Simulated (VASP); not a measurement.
# Hg2O (P6_3/mmc) in VASP: single point with PBE

Aim: the single point of Hg2O with PBE.

Program: VASP 6.6.1. These are calculated values, not measurements. Logs are shortened: lines on timing, memory, paths and dates and some standing lists are left out, and cuts for length are marked.

**1. The cell of the first run**

It takes space group P6_3/mmc (No. 194, hexagonal). Conventional cell: a = 5.006 Å, b = 5.006 Å, c = 8.148 Å, α = 90.00°, β = 90.00°, γ = 120.00°. Within 2.7 Å of Hg (site symmetry -3m) lie 2 O at 2.04 Å. Hg (site symmetry -6m2) has 3 O at 2.89 Å and 6 Hg at 3.54 Å within 3.8 Å. O (site symmetry -6m2) has 2 Hg at 2.04 Å within 2.7 Å.

The cell was generated, and may not be a known phase.

**2. Single point, PBE**

File INCAR:

```
SYSTEM = Hg2O
ALGO = Normal
EDIFF = 1E-6
ENCUT = 600
GGA = PE
GGA_COMPAT = .False.
ISIF = 2
ISMEAR = 0
LASPH = .True.
LCHARG = .False.
LREAL = .False.
LWAVE = .False.
NBANDS = 39
NELM = 120
PREC = Accurate
SIGMA = 0.15
```

File KPOINTS:

```
k-points
0
Gamma
  3 3 2
  0 0 0
```

File POSCAR:

```
Hg2O
1.0
    5.0063213136      0.0000000034      0.0000000000
   -2.5031606598      4.3356014353      0.0000000000
    0.0000000000      0.0000000000      8.1477972816
Hg O
4 2
Direct
    0.0000000000      0.0000000000      0.0000000000
    0.0000000000      0.0000000000      0.5000000000
    0.6666666667      0.3333333333      0.2500000000
    0.3333333333      0.6666666667      0.7500000000
    0.0000000000      0.0000000000      0.2500000000
    0.0000000000      0.0000000000      0.7500000000
```

Potentials or basis: VASP PAW PBE potentials, release 64 (Hg, O).

Command:

```bash
> cat potpaw_PBE.64/Hg/POTCAR potpaw_PBE.64/O/POTCAR > POTCAR
> mpirun -np 1 vasp_std > vasp.out
```

OUTCAR:

```text
SYSTEM = Hg2O
   EDIFF = 1E-6
   ENCUT = 600
   GGA = PE
   ISIF = 2
   ISMEAR = 0
   LASPH = .True.
   LREAL = .False.
   NELM = 120
   PREC = Accurate

 ion  position               nearest neighbor table
   1  0.000  0.000  0.000-   5 2.04   6 2.04   3 3.54   4 3.54   4 3.54   3 3.54   3 3.54   4 3.54

   2  0.000  0.000  0.500-   5 2.04   6 2.04   3 3.54   4 3.54   4 3.54   3 3.54   3 3.54   4 3.54

   3  0.667  0.333  0.250-   5 2.89   5 2.89   5 2.89   1 3.54   2 3.54   2 3.54   1 3.54   2 3.54
                             1 3.54
   4  0.333  0.667  0.750-   6 2.89   6 2.89   6 2.89   1 3.54   2 3.54   2 3.54   1 3.54   2 3.54
                             1 3.54
   5  0.000  0.000  0.250-   1 2.04   2 2.04   3 2.89   3 2.89   3 2.89
   6  0.000  0.000  0.750-   1 2.04   2 2.04   4 2.89   4 2.89   4 2.89

  LATTYP: Found a hexagonal cell.
 ALAT       =     5.0063213136
 C/A-ratio  =     1.6275018664

  Lattice vectors:

 A1 = (   5.0063213136,   0.0000000034,   0.0000000000)
 A2 = (  -2.5031606598,   4.3356014353,   0.0000000000)
 A3 = (   0.0000000000,   0.0000000000,   8.1477972816)

Analysis of symmetry for initial positions (statically):
=====================================================================
 Subroutine PRICEL returns:
 Original cell was already a primitive cell.

 Routine SETGRP: Setting up the symmetry group for a
 hexagonal supercell.

 Subroutine GETGRP returns: Found 24 space group operations
 (whereof 12 operations were pure point group operations)
 out of a pool of 24 trial point group operations.

The static configuration has the point symmetry D_3d.
 The point group associated with its full space group is D_6h.

Analysis of symmetry for dynamics (positions and initial velocities):
=====================================================================
 Subroutine PRICEL returns:
 Original cell was already a primitive cell.

 Routine SETGRP: Setting up the symmetry group for a
 hexagonal supercell.

 Subroutine GETGRP returns: Found 24 space group operations
 (whereof 12 operations were pure point group operations)
 out of a pool of 24 trial point group operations.

The dynamic configuration has the point symmetry D_3d.
 The point group associated with its full space group is D_6h.

 Subroutine INISYM returns: Found 24 space group operations
 (whereof 12 operations are pure point group operations),
 and found     1 'primitive' translations

----------------------------------------------------------------------------------------

                                     Primitive cell

  volume of cell :     176.8513

  direct lattice vectors                    reciprocal lattice vectors
     5.006321314  0.000000003  0.000000000     0.199747467  0.115324254  0.000000000
    -2.503160660  4.335601435  0.000000000    -0.000000000  0.230648507  0.000000000
     0.000000000  0.000000000  8.147797282     0.000000000  0.000000000  0.122732558

  length of vectors
     5.006321314  5.006321314  8.147797282     0.230648507  0.230648507  0.122732558

  position of ions in fractional coordinates (direct lattice)
     0.000000000  0.000000000  0.000000000
     0.000000000  0.000000000  0.500000000
     0.666666667  0.333333333  0.250000000
     0.333333333  0.666666667  0.750000000
     0.000000000  0.000000000  0.250000000
     0.000000000  0.000000000  0.750000000

  ion indices of the primitive-cell ions
   primitive index   ion index
                 1           1
                 2           2
                 3           3
                 4           4
                 5           5
                 6           6

----------------------------------------------------------------------------------------

 KPOINTS: k-points

Automatic generation of k-mesh.
 Grid dimensions read from file:
 generate k-points for:    3    3    2

 Generating k-lattice:

  Cartesian coordinates                     Fractional coordinates (reciprocal lattice)
     0.066582489  0.038441418  0.000000000     0.333333333  0.000000000  0.000000000
    -0.000000000  0.076882836  0.000000000     0.000000000  0.333333333  0.000000000
     0.000000000  0.000000000  0.061366279     0.000000000  0.000000000  0.500000000

  Length of vectors
     0.076882836  0.076882836  0.061366279

  Shift w.r.t. Gamma in fractional coordinates (k-lattice)
     0.000000000  0.000000000  0.000000000

 Subroutine IBZKPT returns following result:
 ===========================================

 Found      6 irreducible k-points:

 Following reciprocal coordinates:
            Coordinates               Weight
  0.000000  0.000000  0.000000      1.000000
  0.333333  0.000000  0.000000      6.000000
  0.333333  0.333333  0.000000      2.000000
  0.000000  0.000000  0.500000      1.000000
  0.333333  0.000000  0.500000      6.000000
  0.333333  0.333333  0.500000      2.000000
   k-points           NKPTS =      6   k-points in BZ     NKDIM =      6   number of bands    NBANDS=     39
   number of dos      NEDOS =    301   number of ions     NIONS =      6
   total plane-waves  NPLWV = 112000
   dimension x,y,z NGX =    40 NGY =   40 NGZ =   70
   dimension x,y,z NGXF=    80 NGYF=   80 NGZF=  140
   ions per type =               4   2
   NGX,Y,Z   is equivalent  to a cutoff of  13.28, 13.28, 14.28 a.u.
   NGXF,Y,Z  is equivalent  to a cutoff of  26.57, 26.57, 28.57 a.u.
 SYSTEM =  Hg2O
   PREC   = accura    normal or accurate (medium, high low for compatibility)
   ISTART =      0    job   : 0-new  1-cont  2-samecut
   ICHARG =      2    charge: 1-file 2-atom 10-const
   ISPIN  =      1    spin polarized calculation?
   LNONCOLLINEAR =      F non collinear calculations
   LSORBIT =      F    spin-orbit coupling
   LASPH  =      T    aspherical Exc in radial PAW
   ENCUT  =  600.0 eV  44.10 Ry    6.64 a.u.  10.00 10.00 16.27*2*pi/ulx,y,z
   NELM   =    120;   NELMIN=  2; NELMDL= -5     # of ELM steps
   EDIFF  = 0.1E-05   stopping-criterion for ELM
   LREAL  =      F    real-space projection
   EDIFFG = 0.1E-04   stopping-criterion for IOM
   NSW    =      0    number of steps for IOM
   IBRION =     -1    ionic relax: 0-MD 1-quasi-New 2-CG
   NFREE  =      0    steps in history (QN), initial steepest desc. (CG)
   ISIF   =      2    stress and relaxation
   ISYM   =      2    0-nonsym 1-usesym 2-fastsym
   POTIM  = 0.5000    time-step for ionic-motion
   TEBEG  =    0.0;   TEEND  =   0.0 temperature during run
   PSTRESS=    0.0 pullay stress
   NELECT =      60.0000    total number of electrons
   NUPDOWN=      -1.0000    fix difference up-down
   EMIN   =  10.00;   EMAX   =-10.00  energy-range for DOS
   EFERMI =   0.00;   METHOD = LEGACY
   ISMEAR =     0;   SIGMA  =   0.15  broadening in eV -4-tet -1-fermi 0-gaus
   EFERMI_NEDOS =   21; number of points for ismear=-14 and -15
   IALGO  =     38    algorithm
   IMIX   =      4    mixing-type and parameters
     AMIX     =   0.40;   BMIX     =  1.00
     AMIX_MAG =   1.60;   BMIX_MAG =  1.00
  volume/ion in A,a.u.               =      29.48       198.91
  Fermi-wavevector in a.u.,A,eV,Ry     =   1.141798  2.157685 17.737941  1.303702
  Thomas-Fermi vector in A             =   2.278497
   LORBIT       =      0    0 simple, 1 ext, 2 COOP (PROOUT), +10 PAW based schemes
   GGA     = PE    functional components
   LHFCALC =     F    Hartree Fock is set to
   AEXX    =    0.0000 exact exchange contribution
   IVDW    =     0    specifies the selected vdW correction
   LEPSILON=     F    determine dielectric tensor
   LRPA    =     F    only Hartree local field effects (RPA)
 non-spin polarized calculation
 Gauss-broadening in eV      SIGMA  =   0.15
  energy-cutoff  :      600.00
  volume of cell :      176.85
 maximum number of plane-waves:      5946
 NGX is ok and might be reduce to    40

 number of electron      60.0000011 magnetization

 Free energy of the ion-electron system (eV)
  ---------------------------------------------------
  ext. energy  EPLUGINS =         0.00000000
  ---------------------------------------------------
  free energy    TOTEN  =        -9.94929059 eV

  energy without entropy =       -9.91921890  energy(sigma->0) =       -9.93425475

 E-fermi :  -0.4609     XC(G=0):  -8.1269

 val. band max:       -0.5309757752   @ k =   0.3333   0.3333   0.5000
 cond. band min:       0.2315387019   @ k =   0.3333   0.0000   0.0000
 fundamental gap:      0.7625144771
 Fermi energy:        -0.4608793925

 k-point     1 :       0.0000    0.0000    0.0000
  band No.  band energies     occupation
      1     -18.3953      2.00000
      2     -17.7137      2.00000
      3      -9.4629      2.00000
      4      -7.5250      2.00000
      5      -7.5250      2.00000
      6      -6.9644      2.00000
[... 31 lines left out ...]
     38       5.1637      0.00000
     39       5.1870      0.00000

 k-point     2 :       0.3333    0.0000    0.0000
  band No.  band energies     occupation
      1     -18.3868      2.00000
      2     -17.7049      2.00000
      3      -9.4661      2.00000
      4      -7.5540      2.00000
      5      -7.4895      2.00000
      6      -6.9481      2.00000
[... 31 lines left out ...]
     38       5.5088      0.00000
     39       6.2909      0.00000

 k-point     3 :       0.3333    0.3333    0.0000
  band No.  band energies     occupation
      1     -18.3826      2.00000
      2     -17.7006      2.00000
      3      -9.4677      2.00000
      4      -7.5195      2.00000
      5      -7.5195      2.00000
      6      -6.9190      2.00000
[... 31 lines left out ...]
     38       6.0718      0.00000
     39       7.9521      0.00000

 k-point     4 :       0.0000    0.0000    0.5000
  band No.  band energies     occupation
      1     -18.0808      2.00000
      2     -18.0808      2.00000
      3      -8.0715      2.00000
      4      -8.0715      2.00000
      5      -7.2608      2.00000
      6      -7.2608      2.00000
[... 31 lines left out ...]
     38       5.4366      0.00000
     39       6.1643      0.00000

 k-point     5 :       0.3333    0.0000    0.5000
  band No.  band energies     occupation
      1     -18.0722      2.00000
      2     -18.0722      2.00000
      3      -8.0675      2.00000
      4      -8.0675      2.00000
      5      -7.2754      2.00000
      6      -7.2754      2.00000
[... 31 lines left out ...]
     38       4.8570      0.00000
     39       7.3028      0.00000

 k-point     6 :       0.3333    0.3333    0.5000
  band No.  band energies     occupation
      1     -18.0680      2.00000
      2     -18.0680      2.00000
      3      -8.0659      2.00000
      4      -8.0659      2.00000
      5      -7.2932      2.00000
      6      -7.2932      2.00000
[... 31 lines left out ...]
     38       5.3583      0.00000
     39       5.7913      0.00000

------------------------ aborting loop because EDIFF is reached ----------------------------------------

  FORCE on cell =-STRESS in cart. coord.  units (eV):
  Direction    XX          YY          ZZ          XY          YZ          ZX
  --------------------------------------------------------------------------------------
  -------------------------------------------------------------------------------------
  Total        0.6954848      0.6954848      2.3676919     -0.0000000      0.0000000      0.0000000
  in kB        6.3007161      6.3007161     21.4500091     -0.0000000      0.0000000      0.0000000
  external PRESSURE =      11.3504804 kB  Pullay stress =       0.0000000 kB

 VOLUME and BASIS-vectors are now :
 -----------------------------------------------------------------------------
  energy-cutoff  :      600.00
  volume of cell :      176.85
      direct lattice vectors                 reciprocal lattice vectors
     5.006321314  0.000000003  0.000000000     0.199747467  0.115324254  0.000000000
    -2.503160660  4.335601435  0.000000000    -0.000000000  0.230648507  0.000000000
     0.000000000  0.000000000  8.147797282     0.000000000  0.000000000  0.122732558

 POSITION                                       TOTAL-FORCE (eV/Angst)
 -----------------------------------------------------------------------------------
      0.00000      0.00000      0.00000         0.000000     -0.000000      0.000000
      0.00000      0.00000      4.07390         0.000000     -0.000000      0.000000
      2.50316      1.44520      2.03695         0.000000     -0.000000     -0.000000
     -0.00000      2.89040      6.11085        -0.000000      0.000000      0.000000
      0.00000      0.00000      2.03695         0.000000     -0.000000      0.000000
      0.00000      0.00000      6.11085        -0.000000      0.000000      0.000000
 -----------------------------------------------------------------------------------
    total drift:                                0.000000     -0.000000      0.000000

  FREE ENERGIE OF THE ION-ELECTRON SYSTEM (eV)
  ---------------------------------------------------
  free  energy   TOTEN  =        -9.9492905882 eV

  energy  without entropy=       -9.9192189021  energy(sigma->0) =       -9.93425475
```

Run time: 60 s. Hardware: 1 thread of Intel Xeon 8481C, shared host; peak memory 0.33 GiB.

What came out:

| Item | Value |
| --- | --- |
| Free energy | -9.9493 eV |
| Pressure | 1.1 GPa |
| Band gap on the k mesh | zero (filled and empty bands overlap) |

Stress tensor (GPa, compression positive):
```
0.63 0.00 0.00
0.00 0.63 0.00
0.00 0.00 2.15
```

Caveat: the k points lie up to 0.48 Å⁻¹ apart; semilocal functionals underestimate gaps, and a narrow one can read as zero; spin-orbit coupling is left out, which moves the levels of the heavy elements.

The gap in the log of VASP goes by the Fermi energy; the results here count the filled bands.